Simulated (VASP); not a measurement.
# MgBrF (P3m1) in VASP: further runs

The runs below take MgBrF through single point, with PBE+D3(BJ).

Program: VASP 6.6.1. These are calculated values, not measurements. Logs are shortened: lines on timing, memory, paths and dates and some standing lists are left out, and cuts for length are marked.

## Step 1: The cell of the first run

It takes space group P3m1 (No. 156, trigonal). The conventional cell has a = 3.493 Å, b = 3.493 Å, c = 5.093 Å, α = 90.00°, β = 90.00°, γ = 120.00°. Within 2.8 Å of Mg (site symmetry 3m) lie 3 F at 2.13 Å and 3 Br at 2.64 Å. Br (site symmetry 3m) has 3 Mg at 2.64 Å and 6 F at 3.13 to 3.37 Å and 6 Br at 3.49 Å within 3.5 Å. Within 2.8 Å of F (site symmetry 3m) lie 3 Mg at 2.13 Å.

## Step 2: Single point, PBE+D3(BJ)

The input, INCAR:

```
SYSTEM = MgBrF
ALGO = Normal
EDIFF = 1E-6
ENCUT = 600
GGA = PE
GGA_COMPAT = .FALSE.
ISIF = 2
ISMEAR = 0
IVDW = 12
LASPH = .TRUE.
LCHARG = .FALSE.
LREAL = .FALSE.
LWAVE = .FALSE.
NBANDS = 15
NELM = 120
PREC = Accurate
SIGMA = 0.02
```

The input, KPOINTS:

```
k-points
0
G
  9 9 6
  0 0 0
```

The input, POSCAR:

```
MgBrF
1.0
    3.4932426415      0.0000000000      0.0000000000
   -1.7466213207      3.0252368691      0.0000000000
    0.0000000000      0.0000000000      5.0930258149
Mg Br F
1 1 1
Direct
    0.0000000000      0.0000000000     -0.0663297464
    0.3333333333      0.6666666667      0.2681098389
    0.6666666667      0.3333333333      0.7982199076
```

Potentials or basis: VASP PAW PBE potentials, release 64 (Mg, Br, F).

The run is started by

```
$ cat potpaw_PBE.64/Mg/POTCAR potpaw_PBE.64/Br/POTCAR potpaw_PBE.64/F/POTCAR > POTCAR
$ mpirun -np 1 vasp_std > vasp.out
```

OUTCAR:

```text
SYSTEM = MgBrF
   EDIFF = 1E-6
   ENCUT = 600
   GGA = PE
   ISIF = 2
   ISMEAR = 0
   IVDW = 12
   LASPH = .TRUE.
   LREAL = .FALSE.
   NELM = 120
   PREC = Accurate
 IVDW          = 12

 ion  position               nearest neighbor table
   1  0.000  0.000  0.934-   3 2.13   3 2.13   3 2.13   2 2.64   2 2.64   2 2.64
   2  0.333  0.667  0.268-   1 2.64   1 2.64   1 2.64
   3  0.667  0.333  0.798-   1 2.13   1 2.13   1 2.13

  LATTYP: Found a hexagonal cell.
 ALAT       =     3.4932426415
 C/A-ratio  =     1.4579650879

  Lattice vectors:

 A1 = (   3.4932426415,   0.0000000000,   0.0000000000)
 A2 = (  -1.7466213207,   3.0252368691,   0.0000000000)
 A3 = (   0.0000000000,   0.0000000000,   5.0930258149)

Analysis of symmetry for initial positions (statically):
=====================================================================
 Subroutine PRICEL returns:
 Original cell was already a primitive cell.

 Routine SETGRP: Setting up the symmetry group for a
 hexagonal supercell.

 Subroutine GETGRP returns: Found  6 space group operations
 (whereof  6 operations were pure point group operations)
 out of a pool of 24 trial point group operations.

The static configuration has the point symmetry C_3v.

Analysis of symmetry for dynamics (positions and initial velocities):
=====================================================================
 Subroutine PRICEL returns:
 Original cell was already a primitive cell.

 Routine SETGRP: Setting up the symmetry group for a
 hexagonal supercell.

 Subroutine GETGRP returns: Found  6 space group operations
 (whereof  6 operations were pure point group operations)
 out of a pool of 24 trial point group operations.

The dynamic configuration has the point symmetry C_3v.

 Subroutine INISYM returns: Found  6 space group operations
 (whereof  6 operations are pure point group operations),
 and found     1 'primitive' translations

----------------------------------------------------------------------------------------

                                     Primitive cell

  volume of cell :      53.8225

  direct lattice vectors                    reciprocal lattice vectors
     3.493242642  0.000000000  0.000000000     0.286266974  0.165276314  0.000000000
    -1.746621321  3.025236869  0.000000000     0.000000000  0.330552629  0.000000000
     0.000000000  0.000000000  5.093025815     0.000000000  0.000000000  0.196346933

  length of vectors
     3.493242642  3.493242641  5.093025815     0.330552629  0.330552629  0.196346933

  position of ions in fractional coordinates (direct lattice)
     0.000000000  0.000000000  0.933670254
     0.333333333  0.666666667  0.268109839
     0.666666667  0.333333333  0.798219908

  ion indices of the primitive-cell ions
   primitive index   ion index
                 1           1
                 2           2
                 3           3

----------------------------------------------------------------------------------------

 KPOINTS: k-points

Automatic generation of k-mesh.
 Grid dimensions read from file:
 generate k-points for:    9    9    6

 Generating k-lattice:

  Cartesian coordinates                     Fractional coordinates (reciprocal lattice)
     0.031807442  0.018364035  0.000000000     0.111111111  0.000000000  0.000000000
     0.000000000  0.036728070  0.000000000     0.000000000  0.111111111  0.000000000
     0.000000000  0.000000000  0.032724489     0.000000000  0.000000000  0.166666667

  Length of vectors
     0.036728070  0.036728070  0.032724489

  Shift w.r.t. Gamma in fractional coordinates (k-lattice)
     0.000000000  0.000000000  0.000000000

 Subroutine IBZKPT returns following result:
 ===========================================

 Found     62 irreducible k-points:

 Following reciprocal coordinates:
            Coordinates               Weight
  0.000000  0.000000  0.000000      1.000000
  0.111111  0.000000  0.000000      6.000000
  0.222222 -0.000000  0.000000      6.000000
  0.333333  0.000000  0.000000      6.000000
  0.444444 -0.000000  0.000000      6.000000
  0.111111  0.111111  0.000000      6.000000
[... 16 lines left out ...]
  0.222222  0.111111  0.166667     12.000000
 -0.111111  0.333333  0.166667     12.000000
 [... further k-points ...]
   k-points           NKPTS =     62   k-points in BZ     NKDIM =     62   number of bands    NBANDS=     15
   number of dos      NEDOS =    301   number of ions     NIONS =      3
   total plane-waves  NPLWV =  32928
   dimension x,y,z NGX =    28 NGY =   28 NGZ =   42
   dimension x,y,z NGXF=    56 NGYF=   56 NGZF=   84
   ions per type =               1   1   1
   NGX,Y,Z   is equivalent  to a cutoff of  13.33, 13.33, 13.71 a.u.
   NGXF,Y,Z  is equivalent  to a cutoff of  26.65, 26.65, 27.42 a.u.
 SYSTEM =  MgBrF
   PREC   = accura    normal or accurate (medium, high low for compatibility)
   ISTART =      0    job   : 0-new  1-cont  2-samecut
   ICHARG =      2    charge: 1-file 2-atom 10-const
   ISPIN  =      1    spin polarized calculation?
   LNONCOLLINEAR =      F non collinear calculations
   LSORBIT =      F    spin-orbit coupling
   LASPH  =      T    aspherical Exc in radial PAW
   ENCUT  =  600.0 eV  44.10 Ry    6.64 a.u.   6.98  6.98 10.17*2*pi/ulx,y,z
   NELM   =    120;   NELMIN=  2; NELMDL= -5     # of ELM steps
   EDIFF  = 0.1E-05   stopping-criterion for ELM
   LREAL  =      F    real-space projection
   EDIFFG = 0.1E-04   stopping-criterion for IOM
   NSW    =      0    number of steps for IOM
   IBRION =     -1    ionic relax: 0-MD 1-quasi-New 2-CG
   NFREE  =      0    steps in history (QN), initial steepest desc. (CG)
   ISIF   =      2    stress and relaxation
   ISYM   =      2    0-nonsym 1-usesym 2-fastsym
   POTIM  = 0.5000    time-step for ionic-motion
   TEBEG  =    0.0;   TEEND  =   0.0 temperature during run
   PSTRESS=    0.0 pullay stress
   NELECT =      16.0000    total number of electrons
   NUPDOWN=      -1.0000    fix difference up-down
   EMIN   =  10.00;   EMAX   =-10.00  energy-range for DOS
   EFERMI =   0.00;   METHOD = LEGACY
   ISMEAR =     0;   SIGMA  =   0.02  broadening in eV -4-tet -1-fermi 0-gaus
   EFERMI_NEDOS =   21; number of points for ismear=-14 and -15
   IALGO  =     38    algorithm
   IMIX   =      4    mixing-type and parameters
     AMIX     =   0.40;   BMIX     =  1.00
     AMIX_MAG =   1.60;   BMIX_MAG =  1.00
  volume/ion in A,a.u.               =      17.94       121.07
  Fermi-wavevector in a.u.,A,eV,Ry     =   1.092597  2.064710 16.242214  1.193769
  Thomas-Fermi vector in A             =   2.228866
   LORBIT       =      0    0 simple, 1 ext, 2 COOP (PROOUT), +10 PAW based schemes
   GGA     = PE    functional components
   LHFCALC =     F    Hartree Fock is set to
   AEXX    =    0.0000 exact exchange contribution
   IVDW    =    12    specifies the selected vdW correction
   LEPSILON=     F    determine dielectric tensor
   LRPA    =     F    only Hartree local field effects (RPA)
 non-spin polarized calculation
 Gauss-broadening in eV      SIGMA  =   0.02
  energy-cutoff  :      600.00
  volume of cell :       53.82
 maximum number of plane-waves:      1809
   NGX = 13   NGY = 13   NGZ = 21

 number of electron      15.9999991 magnetization

 Free energy of the ion-electron system (eV)
  ---------------------------------------------------
  ext. energy  EPLUGINS =         0.00000000
  ---------------------------------------------------
  free energy    TOTEN  =       -11.83623379 eV

  energy without entropy =      -11.83623379  energy(sigma->0) =      -11.83623379

 E-fermi :   1.9421     XC(G=0):  -9.0275

 val. band max:        1.7913471802   @ k =   0.0000   0.0000   0.0000
 cond. band min:       4.3116117296   @ k =   0.0000   0.0000   0.0000
 fundamental gap:      2.5202645495
 Fermi energy:         1.9420978529

 k-point     1 :       0.0000    0.0000    0.0000
  band No.  band energies     occupation
      1     -21.3876      2.00000
      2     -12.5661      2.00000
      3      -3.4240      2.00000
      4      -2.9109      2.00000
      5      -2.9109      2.00000
      6      -0.0631      2.00000
      7       1.7913      2.00000
      8       1.7913      2.00000
      9       4.3116      0.00000
     10       8.6241      0.00000
     11      12.1820      0.00000
     12      12.1820      0.00000
     13      13.4324      0.00000
     14      14.3746      0.00000
     15      14.3746      0.00000

 k-point     2 :       0.1111    0.0000    0.0000
  band No.  band energies     occupation
      1     -21.3762      2.00000
      2     -12.4888      2.00000
      3      -3.3592      2.00000
      4      -3.0299      2.00000
      5      -2.9346      2.00000
      6      -0.0593      2.00000
      7       1.1184      2.00000
      8       1.6758      2.00000
      9       4.6971      0.00000
     10       9.2316      0.00000
     11      11.5170      0.00000
     12      12.5278      0.00000
     13      12.6548      0.00000
     14      13.7420      0.00000
     15      14.3779      0.00000

 k-point     3 :       0.2222   -0.0000    0.0000
  band No.  band energies     occupation
      1     -21.3473      2.00000
      2     -12.2814      2.00000
      3      -3.4009      2.00000
      4      -3.0958      2.00000
      5      -2.9940      2.00000
      6      -0.1531      2.00000
      7      -0.0577      2.00000
      8       1.4058      2.00000
      9       5.5715      0.00000
     10       9.4186      0.00000
     11      10.9024      0.00000
     12      11.7796      0.00000
     13      13.0010      0.00000
     14      13.0485      0.00000
     15      14.7455      0.00000
[... 343 lines left out ...]
 k-point    23 :       0.2222    0.1111    0.1667
  band No.  band energies     occupation
      1     -21.3246      2.00000
      2     -12.1106      2.00000
      3      -3.6185      2.00000
      4      -3.1062      2.00000
      5      -2.8877      2.00000
      6      -0.7736      2.00000
      7      -0.1156      2.00000
      8       0.9748      2.00000
      9       6.5206      0.00000
     10       9.3228      0.00000
     11      10.1912      0.00000
     12      11.7236      0.00000
     13      12.3606      0.00000
     14      13.2243      0.00000
     15      15.2389      0.00000

 k-point    24 :      -0.1111    0.3333    0.1667
  band No.  band energies     occupation
      1     -21.3246      2.00000
      2     -12.1104      2.00000
      3      -3.6392      2.00000
      4      -3.0952      2.00000
      5      -2.8686      2.00000
      6      -0.7748      2.00000
      7      -0.1379      2.00000
      8       0.9799      2.00000
      9       6.5661      0.00000
     10       9.3605      0.00000
     11      10.1663      0.00000
     12      11.7928      0.00000
     13      12.2042      0.00000
     14      13.1899      0.00000
     15      15.0863      0.00000

 [... further k-points ...]

------------------------ aborting loop because EDIFF is reached ----------------------------------------

 Edisp (eV)   -0.62948

 E8    (eV) :    -0.2487

  FORCE on cell =-STRESS in cart. coord.  units (eV):
  Direction    XX          YY          ZZ          XY          YZ          ZX
  --------------------------------------------------------------------------------------
  -------------------------------------------------------------------------------------
  Total      -0.12540    -0.12540    -0.09818    -0.00000    -0.00000     0.00000
  in kB      -3.73289    -3.73289    -2.92250    -0.00000    -0.00000     0.00000
  external pressure =       -3.46 kB  Pullay stress =        0.00 kB

 VOLUME and BASIS-vectors are now :
 -----------------------------------------------------------------------------
  energy-cutoff  :      600.00
  volume of cell :       53.82
      direct lattice vectors                 reciprocal lattice vectors
     3.493242642  0.000000000  0.000000000     0.286266974  0.165276314  0.000000000
    -1.746621321  3.025236869  0.000000000     0.000000000  0.330552629  0.000000000
     0.000000000  0.000000000  5.093025815     0.000000000  0.000000000  0.196346933

 POSITION                                       TOTAL-FORCE (eV/Angst)
 -----------------------------------------------------------------------------------
      0.00000      0.00000      4.75521        -0.000000      0.000000      0.009389
     -0.00000      2.01682      1.36549        -0.000000      0.000000     -0.023326
      1.74662      1.00841      4.06535         0.000000     -0.000000      0.013936
 -----------------------------------------------------------------------------------
    total drift:                               -0.000000      0.000000     -0.000341

  FREE ENERGIE OF THE ION-ELECTRON SYSTEM (eV)
  ---------------------------------------------------
  free  energy   TOTEN  =       -12.4657095113 eV

  energy  without entropy=      -12.4657095113  energy(sigma->0) =      -12.46570951
```

Run time: 49 s. Hardware: 1 thread of Intel Xeon 8481C, shared host; peak memory 0.23 GiB.

What came out:

| Item | Value |
| --- | --- |
| Free energy | -12.4657 eV |
| Pressure | -0.3 GPa |
| Largest force | 0.023 eV/Å |
| Band gap on the k mesh | 2.52 eV |
| Dispersion energy per atom | -0.210 eV |

Forces in eV/Å, atoms in the order of the input:
```
Mg   0.000  0.000  0.009
Br   0.000  0.000 -0.023
F    0.000  0.000  0.014
```

A k mesh can miss the band edges.

## Step 3: Single point, PBE+D3(BJ)

This run uses another cell than the first one, of 15.63 Å³/atom.

The input, INCAR:

```
SYSTEM = MgBrF
ALGO = Normal
EDIFF = 1E-6
ENCUT = 600
GGA = PE
GGA_COMPAT = .False.
ISIF = 2
ISMEAR = 0
IVDW = 12
LASPH = .True.
LCHARG = .True.
LELF = .True.
LREAL = .False.
LVHAR = .True.
LWAVE = .False.
NBANDS = 15
NELM = 120
PREC = Accurate
SIGMA = 0.1
```

The input, KPOINTS:

```
k-points
0
Gamma
  6 6 4
  0 0 0
```

The input, POSCAR:

```
MgBrF
1.0
    3.2061521137      0.0000000000      0.0000000000
   -1.6030760568      2.7766091788      0.0000000000
    0.0000000000      0.0000000000      5.2678490566
Mg Br F
1 1 1
Direct
    0.0000000000      0.0000000000      0.0000000000
    0.3333333333      0.6666666667      0.2500000000
    0.6666666667      0.3333333333      0.7500000000
```

Potentials or basis: VASP PAW PBE potentials, release 64 (Mg, Br, F).

The run is started by

```
$ cat potpaw_PBE.64/Mg/POTCAR potpaw_PBE.64/Br/POTCAR potpaw_PBE.64/F/POTCAR > POTCAR
$ mpirun -np 1 vasp_std > vasp.out
```

Wall time 22 s (1 thread of Intel Xeon 8481C, shared host); peak memory 0.19 GiB.

It converged, with:

```yaml
Free_energy: -10.8543 eV
Pressure: 20.2 GPa
Largest_force: 5.707 eV/Å
Band_gap_on_the_k_mesh: 4.50 eV
Dispersion_energy_per_atom: -0.238 eV
```

Forces in eV/Å, atoms in the order of the input:
```
Mg   0.000  0.000 -5.707
Br   0.000  0.000  3.890
F    0.000  0.000  1.817
```

Stress tensor (GPa, compression positive):
```
25.39  0.00  0.00
 0.00 25.39  0.00
 0.00  0.00  9.80
```

Levels at points of the mesh, in eV from the valence-band top:
| k point | band 6 | band 7 | band 8 | band 9 | band 10 | band 11 |
| --- | --- | --- | --- | --- | --- | --- |
| (0.00, 0.00, 0.00) | -1.33 | 0.00 | 0.00 | 4.50 | 7.85 | 10.58 |
| (0.50, 0.00, 0.00) | -2.53 | -1.99 | -1.28 | 6.19 | 7.33 | 8.60 |
| (0.00, 0.00, 0.50) | -2.16 | -0.02 | -0.02 | 6.63 | 7.96 | 9.54 |
| (0.50, 0.00, 0.50) | -2.44 | -1.71 | -1.40 | 5.89 | 6.84 | 9.45 |

Caveat: the stress differs along the axes, from 10 to 25 GPa; forces of over 1 eV/Å act on the atoms, so gaps and moduli don't describe the material at rest.
